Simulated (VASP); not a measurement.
TlBr:

```
Tl Br
1.0
     3.98000    0.00000    0.00000
     0.00000    3.98000    0.00000
     0.00000    0.00000    3.98000
Tl Br
1 1
Direct
  0.00000 0.00000 0.00000
  0.50000 0.50000 0.50000
```

```yaml
Program: VASP 6.6.1
Task: relaxation of cell and atoms
Functional: BLYP
Dispersion: D4
Potentials_or_basis: VASP PAW PBE potentials, release 64 (Tl_d, Br)
Cutoff: 500 eV
k_mesh: 7 × 7 × 7
Occupations: fermi-dirac, width 0.05 eV
Spin: no spin polarisation
```

At the start: pressure 6.7 GPa; volume 31.52 Å³/atom.

Where does the relaxation end?

Over 9 steps the energy falls by 168.1 meV/atom and the volume is 35.55 Å³/atom (+12.8 %); space group Pm-3m (No. 221, to 0.1 Å) before and after.

Step by step:
```
step  energy change (eV)  largest force (eV/Å)  pressure (GPa)  volume (Å³)
   1              0.0000                0.0000            6.66        63.04
   2             -0.2621                0.0000           -3.57        75.78
   3             -0.3136                0.0000           -2.71        73.20
   4             -0.3152                0.0000            6.41        69.83
   5             -0.3289                0.0000           -1.92        72.15
   6             -0.3361                0.0000            0.31        70.99
   7             -0.3362                0.0000           -0.17        71.15
   8             -0.3354                0.0000            0.97        70.79
   9             -0.3362                0.0000            0.00        71.09
```

Final structure:
```
Tl Br
1.0
     4.14259    0.00000    0.00000
     0.00000    4.14259    0.00000
     0.00000    0.00000    4.14259
Tl Br
1 1
Direct
  0.00000 0.00000 0.00000
  0.50000 0.50000 0.50000
```

Caveat: the PAW data sets were made with another functional, which shifts forces and pressure a little.

The BLYP+D4 cell relaxation behind this (2 atoms in its input) took 2.8 min on one MPI rank of Intel Xeon Platinum 8259CL (Skylake/Cascade Lake). Command: `mpirun -np 1 vasp_std > vasp.out`. The host was shared with other jobs, which can slow a run.
